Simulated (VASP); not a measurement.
# AlH6C16Cl3: single point with r2SCAN

AlH6C16Cl3, a slab with vacuum:

```
H C Al Cl
1.0
     5.04874    0.00000    0.00000
     2.52437    4.37234    0.00000
     0.00000    0.00000   16.77643
H C Al Cl
6 16 1 3
Direct
  0.16667 0.16667 0.05961
  0.66667 0.16667 0.05961
  0.16667 0.66667 0.05961
  0.66667 0.66667 0.05961
  0.00574 0.48898 0.34428
  0.50790 0.48496 0.34455
  0.16667 0.16667 0.12518
  0.66667 0.16667 0.12518
  0.16667 0.66667 0.12518
  0.66667 0.66667 0.12518
  0.83333 0.33333 0.15589
  0.33333 0.33333 0.15589
  0.83333 0.83333 0.15589
  0.33333 0.83333 0.15589
  0.83737 0.32572 0.24911
  0.33728 0.32549 0.24913
  0.83539 0.82889 0.25230
  0.33582 0.82916 0.25318
  0.00402 0.99206 0.26939
  0.50386 0.99260 0.27039
  0.00476 0.49111 0.27915
  0.50491 0.49019 0.27939
  0.02826 0.18870 0.56718
  0.11457 0.00108 0.45365
  0.78529 0.66683 0.56671
  0.11927 0.00043 0.68069
```

```
Program             : VASP 6.6.1
Task                : single point
Functional          : r2SCAN
Potentials or basis : VASP PAW PBE potentials, release 64 (H, C, Al, Cl)
Cutoff              : 580 eV
k mesh              : 3 × 3 × 1
Occupations         : gaussian, width 0.05 eV
Spin                : no spin polarisation
```

The largest force is 1.679 eV/Å and the band gap on the k mesh is zero (filled and empty bands touch).

Forces on the atoms (eV/Å):
```
H   -0.001 -0.041  0.053
H    0.003 -0.030  0.040
H    0.019  0.048  0.012
H   -0.019  0.046  0.020
H    0.000  0.001  0.064
H    0.000 -0.002  0.063
C    0.008  0.022  1.345
C   -0.007  0.008  1.296
C   -0.028 -0.055  1.283
C    0.028 -0.045  1.320
C   -0.007  0.129 -1.135
C    0.021  0.126 -1.089
C    0.014 -0.148 -1.673
C   -0.013 -0.046 -1.596
C    0.001  0.013 -0.001
C   -0.001  0.013 -0.002
C   -0.001 -0.017 -0.010
C    0.001 -0.017  0.002
C    0.000 -0.001  0.032
C    0.000  0.000  0.035
C    0.000  0.000 -0.029
C    0.000  0.003 -0.031
Al  -0.004  0.015 -0.003
Cl  -0.004  0.013  0.045
Cl  -0.003 -0.048  0.001
Cl  -0.004  0.013 -0.043
```

Levels at points of the mesh, in eV from the Fermi level:
```tsv
k point	band 43	band 44	band 45	band 46	band 47	band 48	band 49	band 50	band 51	band 52
(0.00, 0.00, 0.00)	-3.09	-2.97	-1.62	-1.62	-0.45	-0.01	0.67	1.73	2.44	3.75
```

Wall time 31 min on 1 thread of Intel Xeon 8259CL (shared host), peak memory 0.63 GiB.

Caveat: the k points lie up to 0.48 Å⁻¹ apart; there is no dipole correction, which matters where the two faces differ; the PAW data sets were made with another functional, which shifts forces and pressure a little.
